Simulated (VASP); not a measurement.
# Cd (P6_3/mmc) in VASP: further runs

Runs on Cd. Level: PBEsol. Tasks: single point, relaxation of cell and atoms.

Everything below comes from runs of VASP 6.6.1. Logs are shortened: lines on timing, memory, paths and dates and some standing lists are left out, and cuts for length are marked.

### 1 The cell of the first run

The structure is hexagonal, space group P6_3/mmc (No. 194). The conventional cell has a = 3.237 Å, b = 3.237 Å, c = 10.305 Å, α = 90.00°, β = 90.00°, γ = 120.00°. Within 4.2 Å of Cd (site symmetry -3m) lie 12 Cd at 3.18 to 3.24 Å. Within 4.2 Å of Cd (site symmetry -6m2) lie 12 Cd at 3.18 to 3.24 Å.

### 2 Single point, PBEsol (23.37 Å³/atom)

Input file INCAR:

```
PREC = Accurate ; ENCUT = 520
EDIFF = 1E-6 ; ISMEAR = -1
SIGMA = 0.1 ; LREAL = False
LASPH = True ; NELM = 80
ALGO = Normal ; ISIF = 2
LWAVE = False ; LCHARG = False
GGA = PS ; NBANDS = 32
```

Input file KPOINTS:

```
regular mesh
0
Gamma
  13 13 4
```

Input file POSCAR:

```
Cd
1.0
    3.2365331643      0.0000000000      0.0000000000
   -1.6182665821      2.8029199405      0.0000000000
    0.0000000000      0.0000000000     10.3052279331
Cd
4
Direct
    1.0000000000      0.0000000000      0.0000000000
    1.0000000000      0.0000000000      0.5000000000
    0.3333333333      0.6666666667      0.2500000000
    0.6666666667      0.3333333333      0.7500000000
```

Potentials or basis: VASP PAW PBE potentials, release 64 (Cd).

On the command line:

```
cat potpaw_PBE.64/Cd/POTCAR > POTCAR
mpirun -np 1 vasp_std > vasp.out
```

OUTCAR:

```text
PREC = Accurate
   ENCUT = 520
   EDIFF = 1E-6
   ISMEAR = -1
   LREAL = False
   LASPH = True
   NELM = 80
   ISIF = 2
   GGA = PS

 ion  position               nearest neighbor table
   1  0.000  0.000  0.000-   3 3.18   4 3.18   3 3.18   4 3.18   4 3.18   3 3.18
   2  0.000  0.000  0.500-   3 3.18   4 3.18   3 3.18   4 3.18   4 3.18   3 3.18
   3  0.333  0.667  0.250-   1 3.18   2 3.18   1 3.18   2 3.18   1 3.18   2 3.18
   4  0.667  0.333  0.750-   1 3.18   2 3.18   1 3.18   2 3.18   1 3.18   2 3.18

  LATTYP: Found a hexagonal cell.
 ALAT       =     3.2365331643
 C/A-ratio  =     3.1840328555

  Lattice vectors:

 A1 = (   3.2365331643,   0.0000000000,   0.0000000000)
 A2 = (  -1.6182665821,   2.8029199405,   0.0000000000)
 A3 = (   0.0000000000,   0.0000000000,  10.3052279331)

Analysis of symmetry for initial positions (statically):
=====================================================================
 Subroutine PRICEL returns:
 Original cell was already a primitive cell.

 Routine SETGRP: Setting up the symmetry group for a
 hexagonal supercell.

 Subroutine GETGRP returns: Found 24 space group operations
 (whereof 12 operations were pure point group operations)
 out of a pool of 24 trial point group operations.

The static configuration has the point symmetry D_3d.
 The point group associated with its full space group is D_6h.

Analysis of symmetry for dynamics (positions and initial velocities):
=====================================================================
 Subroutine PRICEL returns:
 Original cell was already a primitive cell.

 Routine SETGRP: Setting up the symmetry group for a
 hexagonal supercell.

 Subroutine GETGRP returns: Found 24 space group operations
 (whereof 12 operations were pure point group operations)
 out of a pool of 24 trial point group operations.

The dynamic configuration has the point symmetry D_3d.
 The point group associated with its full space group is D_6h.

 Subroutine INISYM returns: Found 24 space group operations
 (whereof 12 operations are pure point group operations),
 and found     1 'primitive' translations

----------------------------------------------------------------------------------------

                                     Primitive cell

  volume of cell :      93.4864

  direct lattice vectors                    reciprocal lattice vectors
     3.236533164  0.000000000  0.000000000     0.308972579  0.178385402  0.000000000
    -1.618266582  2.802919940  0.000000000     0.000000000  0.356770804  0.000000000
     0.000000000  0.000000000 10.305227933     0.000000000  0.000000000  0.097038125

  length of vectors
     3.236533164  3.236533164 10.305227933     0.356770804  0.356770804  0.097038125

  position of ions in fractional coordinates (direct lattice)
     0.000000000  0.000000000  0.000000000
     0.000000000  0.000000000  0.500000000
     0.333333333  0.666666667  0.250000000
     0.666666667  0.333333333  0.750000000

  ion indices of the primitive-cell ions
   primitive index   ion index
                 1           1
                 2           2
                 3           3
                 4           4

----------------------------------------------------------------------------------------

 KPOINTS: regular mesh

Automatic generation of k-mesh.
 Grid dimensions read from file:
 generate k-points for:   13   13    4

 Generating k-lattice:

  Cartesian coordinates                     Fractional coordinates (reciprocal lattice)
     0.023767121  0.013721954  0.000000000     0.076923077  0.000000000  0.000000000
     0.000000000  0.027443908  0.000000000     0.000000000  0.076923077  0.000000000
     0.000000000  0.000000000  0.024259531     0.000000000  0.000000000  0.250000000

  Length of vectors
     0.027443908  0.027443908  0.024259531

  Shift w.r.t. Gamma in fractional coordinates (k-lattice)
     0.000000000  0.000000000  0.000000000

 Subroutine IBZKPT returns following result:
 ===========================================

 Found     63 irreducible k-points:

 Following reciprocal coordinates:
            Coordinates               Weight
  0.000000  0.000000  0.000000      1.000000
  0.076923  0.000000  0.000000      6.000000
  0.153846  0.000000  0.000000      6.000000
  0.230769  0.000000  0.000000      6.000000
  0.307692  0.000000  0.000000      6.000000
  0.384615  0.000000  0.000000      6.000000
[... 16 lines left out ...]
  0.076923  0.000000  0.250000     12.000000
  0.153846  0.000000  0.250000     12.000000
 [... further k-points ...]
   k-points           NKPTS =     63   k-points in BZ     NKDIM =     63   number of bands    NBANDS=     32
   number of dos      NEDOS =    301   number of ions     NIONS =      4
   total plane-waves  NPLWV =  46080
   dimension x,y,z NGX =    24 NGY =   24 NGZ =   80
   dimension x,y,z NGXF=    48 NGYF=   48 NGZF=  160
   ions per type =               4
   NGX,Y,Z   is equivalent  to a cutoff of  12.33, 12.33, 12.91 a.u.
   NGXF,Y,Z  is equivalent  to a cutoff of  24.66, 24.66, 25.81 a.u.
 SYSTEM =  unknown system
   PREC   = accura    normal or accurate (medium, high low for compatibility)
   ISTART =      0    job   : 0-new  1-cont  2-samecut
   ICHARG =      2    charge: 1-file 2-atom 10-const
   ISPIN  =      1    spin polarized calculation?
   LNONCOLLINEAR =      F non collinear calculations
   LSORBIT =      F    spin-orbit coupling
   LASPH  =      T    aspherical Exc in radial PAW
   ENCUT  =  520.0 eV  38.22 Ry    6.18 a.u.   6.02  6.02 19.16*2*pi/ulx,y,z
   NELM   =     80;   NELMIN=  2; NELMDL= -5     # of ELM steps
   EDIFF  = 0.1E-05   stopping-criterion for ELM
   LREAL  =      F    real-space projection
   EDIFFG = 0.1E-04   stopping-criterion for IOM
   NSW    =      0    number of steps for IOM
   IBRION =     -1    ionic relax: 0-MD 1-quasi-New 2-CG
   NFREE  =      0    steps in history (QN), initial steepest desc. (CG)
   ISIF   =      2    stress and relaxation
   ISYM   =      2    0-nonsym 1-usesym 2-fastsym
   POTIM  = 0.5000    time-step for ionic-motion
   TEBEG  =    0.0;   TEEND  =   0.0 temperature during run
   PSTRESS=    0.0 pullay stress
   NELECT =      48.0000    total number of electrons
   NUPDOWN=      -1.0000    fix difference up-down
   EMIN   =  10.00;   EMAX   =-10.00  energy-range for DOS
   EFERMI =   0.00;   METHOD = LEGACY
   ISMEAR =    -1;   SIGMA  =   0.10  broadening in eV -4-tet -1-fermi 0-gaus
   EFERMI_NEDOS =   21; number of points for ismear=-14 and -15
   IALGO  =     38    algorithm
   IMIX   =      4    mixing-type and parameters
     AMIX     =   0.40;   BMIX     =  1.00
     AMIX_MAG =   1.60;   BMIX_MAG =  1.00
  volume/ion in A,a.u.               =      23.37       157.72
  Fermi-wavevector in a.u.,A,eV,Ry     =   1.310909  2.477258 23.381363  1.718482
  Thomas-Fermi vector in A             =   2.441407
   LORBIT       =      0    0 simple, 1 ext, 2 COOP (PROOUT), +10 PAW based schemes
   GGA     = PS    functional components
   LHFCALC =     F    Hartree Fock is set to
   AEXX    =    0.0000 exact exchange contribution
   IVDW    =     0    specifies the selected vdW correction
   LEPSILON=     F    determine dielectric tensor
   LRPA    =     F    only Hartree local field effects (RPA)
 non-spin polarized calculation
  energy-cutoff  :      520.00
  volume of cell :       93.49
 maximum number of plane-waves:      2560
   NGX = 13   NGY = 13   NGZ = 39

 number of electron      48.0000002 magnetization

 Free energy of the ion-electron system (eV)
  ---------------------------------------------------
  ext. energy  EPLUGINS =         0.00000000
  ---------------------------------------------------
  free energy    TOTEN  =        -4.59632340 eV

  energy without entropy =       -4.54241776  energy(sigma->0) =       -4.56937058

 E-fermi :   2.2408     XC(G=0): -10.8055

 val. band max:        2.2332152128   @ k =   0.3077   0.2308   0.0000
 cond. band min:       2.2655559829   @ k =   0.3077   0.3077   0.0000
 fundamental gap:      0.0323407701
 Fermi energy:         2.2407809196

 k-point     1 :       0.0000    0.0000    0.0000
  band No.  band energies     occupation
      1      -7.1288      2.00000
      2      -6.8961      2.00000
      3      -6.8717      2.00000
      4      -6.7293      2.00000
      5      -6.7293      2.00000
      6      -6.7253      2.00000
[... 24 lines left out ...]
     31      14.6625      0.00000
     32      14.7757      0.00000

 k-point     2 :       0.0769    0.0000    0.0000
  band No.  band energies     occupation
      1      -7.0954      2.00000
      2      -6.8809      2.00000
      3      -6.8452      2.00000
      4      -6.7454      2.00000
      5      -6.7369      2.00000
      6      -6.7027      2.00000
[... 24 lines left out ...]
     31      13.4077      0.00000
     32      14.2160      0.00000

 k-point     3 :       0.1538    0.0000    0.0000
  band No.  band energies     occupation
      1      -7.0307      2.00000
      2      -6.8830      2.00000
      3      -6.8283      2.00000
      4      -6.7722      2.00000
      5      -6.7471      2.00000
      6      -6.7336      2.00000
[... 24 lines left out ...]
     31      11.5630      0.00000
     32      13.2880      0.00000

 k-point     4 :       0.2308    0.0000    0.0000
  band No.  band energies     occupation
      1      -7.0457      2.00000
      2      -6.9429      2.00000
      3      -6.8799      2.00000
      4      -6.8367      2.00000
      5      -6.8083      2.00000
      6      -6.7081      2.00000
[... 24 lines left out ...]
     31      10.4189      0.00000
     32      12.2756      0.00000

 k-point     5 :       0.3077    0.0000    0.0000
  band No.  band energies     occupation
      1      -7.1250      2.00000
      2      -7.0311      2.00000
      3      -7.0024      2.00000
      4      -6.9321      2.00000
      5      -6.9001      2.00000
      6      -6.6858      2.00000
[... 584 lines left out ...]
     31       7.0061      0.00000
     32       7.8310      0.00000

 k-point    22 :       0.0000    0.0000    0.2500
  band No.  band energies     occupation
      1      -7.1103      2.00000
      2      -6.9784      2.00000
      3      -6.7912      2.00000
      4      -6.7185      2.00000
      5      -6.7185      2.00000
      6      -6.7100      2.00000
[... 24 lines left out ...]
     31      14.3350      0.00000
     32      14.8227      0.00000

 k-point    23 :       0.0769    0.0000    0.2500
  band No.  band energies     occupation
      1      -7.0775      2.00000
      2      -6.9519      2.00000
      3      -6.7844      2.00000
      4      -6.7402      2.00000
      5      -6.7311      2.00000
      6      -6.6935      2.00000
[... 24 lines left out ...]
     31      13.6758      0.00000
     32      14.0335      0.00000

 k-point    24 :       0.1538    0.0000    0.2500
  band No.  band energies     occupation
      1      -7.0160      2.00000
      2      -6.9218      2.00000
      3      -6.8107      2.00000
      4      -6.7722      2.00000
      5      -6.7561      2.00000
      6      -6.7189      2.00000
[... 24 lines left out ...]
     31      11.8135      0.00000
     32      12.5500      0.00000

 [... further k-points ...]

------------------------ aborting loop because EDIFF is reached ----------------------------------------

  FORCE on cell =-STRESS in cart. coord.  units (eV):
  Direction    XX          YY          ZZ          XY          YZ          ZX
  --------------------------------------------------------------------------------------
  -------------------------------------------------------------------------------------
  Total       -2.5360631     -2.5360631     -2.5682910     -0.0000000      0.0000000      0.0000000
  in kB      -43.4632574    -43.4632574    -44.0155829     -0.0000000      0.0000000      0.0000000
  external PRESSURE =     -43.6473659 kB  Pullay stress =       0.0000000 kB

 VOLUME and BASIS-vectors are now :
 -----------------------------------------------------------------------------
  energy-cutoff  :      520.00
  volume of cell :       93.49
      direct lattice vectors                 reciprocal lattice vectors
     3.236533164  0.000000000  0.000000000     0.308972579  0.178385402  0.000000000
    -1.618266582  2.802919940  0.000000000     0.000000000  0.356770804  0.000000000
     0.000000000  0.000000000 10.305227933     0.000000000  0.000000000  0.097038125

 POSITION                                       TOTAL-FORCE (eV/Angst)
 -----------------------------------------------------------------------------------
      0.00000      0.00000      0.00000        -0.000000      0.000000      0.000000
      0.00000      0.00000      5.15261        -0.000000      0.000000      0.000000
     -0.00000      1.86861      2.57631         0.000000      0.000000      0.000000
      1.61827      0.93431      7.72892         0.000000     -0.000000      0.000000
 -----------------------------------------------------------------------------------
    total drift:                               -0.000000      0.000000     -0.000000

  FREE ENERGIE OF THE ION-ELECTRON SYSTEM (eV)
  ---------------------------------------------------
  free  energy   TOTEN  =        -4.5963234005 eV

  energy  without entropy=       -4.5424177578  energy(sigma->0) =       -4.56937058
```

It took 70 s on 1 thread of AMD EPYC 9R45 (Zen 5), shared host; peak memory 0.25 GiB.

Results:

```yaml
Free_energy: -4.5963 eV
Pressure: -4.4 GPa
Band_gap_on_the_k_mesh: zero (bands 24 and 25 overlap by 2.58 eV)
```

Caveat: the cell stands under tension; the PAW data sets were made with another functional, which shifts forces and pressure a little.

### 3 Single point, PBEsol

This run uses another cell than the first one, of 20.87 Å³/atom.

Input file INCAR:

```
  PREC = Accurate
  ENCUT = 520
  EDIFF = 1E-7
  ISMEAR = -1
  SIGMA = 0.1
  LREAL = False
  LASPH = True
  NELM = 100
  ALGO = Normal
  ISIF = 2
  LWAVE = False
  LCHARG = False
  GGA = PS
  NBANDS = 32
```

Input file KPOINTS:

```
Automatic mesh
0
Gamma
  15 15 5
```

Input file POSCAR:

```
Cd
1.0
    3.1165496781      0.0000000000      0.0000000000
   -1.5582748390      2.6990111934      0.0000000000
    0.0000000000      0.0000000000      9.9231965708
Cd
4
Direct
    1.0000000000      0.0000000000      0.0000000000
    1.0000000000      0.0000000000      0.5000000000
    0.3333333333      0.6666666667      0.2500000000
    0.6666666667      0.3333333333      0.7500000000
```

Potentials or basis: VASP PAW PBE potentials, release 64 (Cd).

On the command line:

```
cat potpaw_PBE.64/Cd/POTCAR > POTCAR
mpirun -np 1 vasp_std > vasp.out
```

It took 90 s on 1 thread of AMD EPYC 9R45 (Zen 5), shared host; peak memory 0.27 GiB.

Results (log left out):

```
Free energy            : -4.7479 eV
Pressure               : 0.3 GPa
Band gap on the k mesh : zero (bands 24 and 25 overlap by 2.37 eV)
```

Stress tensor (GPa, compression positive):
```
0.23 0.00 0.00
0.00 0.23 0.00
0.00 0.00 0.43
```

Levels at points of the mesh, in eV from the Fermi level:
| k point | band 20 | band 21 | band 22 | band 23 | band 24 | band 25 | band 26 | band 27 | band 28 | band 29 |
| --- | --- | --- | --- | --- | --- | --- | --- | --- | --- | --- |
| (0.00, 0.00, 0.00) | -8.38 | -8.38 | -7.36 | -7.34 | -2.47 | -1.02 | 6.87 | 6.87 | 12.42 | 12.42 |

Caveat: the PAW data sets were made with another functional, which shifts forces and pressure a little.

[end of part 1 of 2]

The gap in the log of VASP goes by the Fermi energy; the results here count the filled bands.